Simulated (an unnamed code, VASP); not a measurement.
# CsI in VASP and in the unnamed code

```xyz
2
Lattice="4.4017 0.0000 0.0000 0.0000 4.4017 0.0000 0.0000 0.0000 4.4017" Properties=species:S:1:pos:R:3 pbc="T T T"
Cs   -0.0100   -0.0100   -0.0100
I     2.2009    2.2009    2.2009
```

Change from the starting cell: atom 1 moved by [-0.01, -0.01, -0.01] A.

Alike in both runs: task single point; functional LDA; k mesh 6 × 6 × 6; no spin polarisation.

```csv
,VASP,unnamed code
version,VASP 6.6.1,unnamed code
potentials or method,"VASP PAW LDA potentials, release 64 (Cs_sv, I), cutoff 500 eV","all-electron LAPW, scalar-relativistic"
occupations,"gaussian, width 0.01 eV",fixed
```

```tsv
	VASP	unnamed code	unnamed code less VASP
gap on the k mesh at the Fermi level (eV)	3.77	3.80	+0.034
pressure (GPa)	0.1	0.0	-0.07
rms of the force components (eV/Å)	0.011	0.011	-0.0002
```

LDA's correlation is that of Perdew and Zunger in VASP and of Perdew and Wang (1992) in the unnamed code. Atom by atom the forces differ by 0.000 eV/Å (rms over components). The unnamed code ran all-electron here, and VASP with PAW potentials.

Neither program's run includes spin-orbit coupling.

How long it took:

|  | VASP | unnamed code |
| --- | --- | --- |
| wall time | not given | 17 s |
| run on | 1 core | 1 thread |
| processor | Intel Xeon 8259CL | Arm Neoverse V2 |
| launch command | `mpirun -np 1 vasp_std > vasp.out` | `dft run input.yaml --threads 1 --pin off --max-ram 3072MiB --backend cpu --events-out ev --progress --plain --runs-dir out` |

Each time is that of a single run on a host shared with other jobs, which can slow it. A run may also have computed things that aren't shown. The unnamed code was a development build.
